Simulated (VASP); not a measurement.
Here is a VASP 6.6.1 calculation.

Contents of INCAR:

```
SYSTEM = BN
PREC = Accurate
ENCUT = 600
EDIFF = 1E-6
ISMEAR = 0
SIGMA = 0.02
LREAL = .False.
LASPH = .True.
NELM = 120
ALGO = Normal
ISIF = 2
LWAVE = .False.
LCHARG = .False.
GGA = PE
IVDW = 12
NBANDS = 16
GGA_COMPAT = .False.
```

Contents of KPOINTS:

```
Automatic mesh
0
Gamma
  12 12 4
  0 0 0
```

The input POSCAR:

```
BN
1.0
    2.5105606302      0.0000000000      0.0000000000
   -1.2552803151      2.1742092835      0.0000000000
    0.0000000000      0.0000000000      7.1878119818
B N
2 2
Direct
    0.3333333333      0.6666666667      0.2500000000
    0.6666666667      0.3333333333      0.7500000000
    0.3333333333      0.6666666667      0.7500000000
    0.6666666667      0.3333333333      0.2500000000
```

Potentials or basis: VASP PAW PBE potentials, release 64 (B, N).

Command:

```sh
$ cat potpaw_PBE.64/B/POTCAR potpaw_PBE.64/N/POTCAR > POTCAR
$ mpirun -np 1 vasp_std > vasp.out
```

**Question.** Predict the dispersion energy per atom.

**Answer.** -0.127 eV.

**Question.** Estimate the band gap on the k mesh.

**Answer.** 4.38 eV (least direct gap 4.64 eV).

**Question.** Predict the pressure.

**Answer.** -1.5 GPa.

Stress tensor (GPa, compression positive):
```
-1.47  0.00  0.00
 0.00 -1.47  0.00
 0.00  0.00 -1.68
```

A k mesh can miss the band edges.

Cost: the PBE+D3(BJ) single point behind this (4 atoms in its input) took 54 s of wall time on one MPI rank of AMD EPYC (Zen 3). The host was shared with other jobs.
